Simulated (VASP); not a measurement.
A run of VASP 6.6.1 is set up as follows.

Contents of INCAR:

```
PREC = Accurate
ENCUT = 600
EDIFF = 1E-6
ISMEAR = 0
SIGMA = 0.01
LREAL = False
LASPH = True
NELM = 120
ALGO = Normal
ISIF = 2
LWAVE = False
LCHARG = False
GGA = CA
NBANDS = 11
GGA_COMPAT = False
```

KPOINTS

```
Automatic mesh
0
Gamma
  12 12 12
```

POSCAR

```
SiC
1.0
    0.0000000000      2.0789217357      2.0789217357
    2.0789217357      0.0000000000      2.0789217357
    2.0789217357      2.0789217357      0.0000000000
Si C
1 1
Direct
    0.0000000000      0.0000000000      0.0000000000
    0.7500000000      0.7500000000      0.7500000000
```

Potentials or basis: VASP PAW LDA potentials, release 64 (Si, C).

Run with:

```console
$ cat potpaw_LDA.64/Si/POTCAR potpaw_LDA.64/C/POTCAR > POTCAR
$ mpirun -np 1 vasp_std > vasp.out
```

(1) What does it give for the pressure?

(2) Predict the band gap on the k mesh.

## Answers

(1) 35.3 GPa.

(2) 1.17 eV (least direct gap 4.63 eV).

Caveat: the cell stands under pressure.

Run time: the LDA single point behind this (2 atoms in its input) took 11 s (wall time) on one MPI rank of Intel Xeon 8481C. The host was shared with other jobs, which can slow a run.
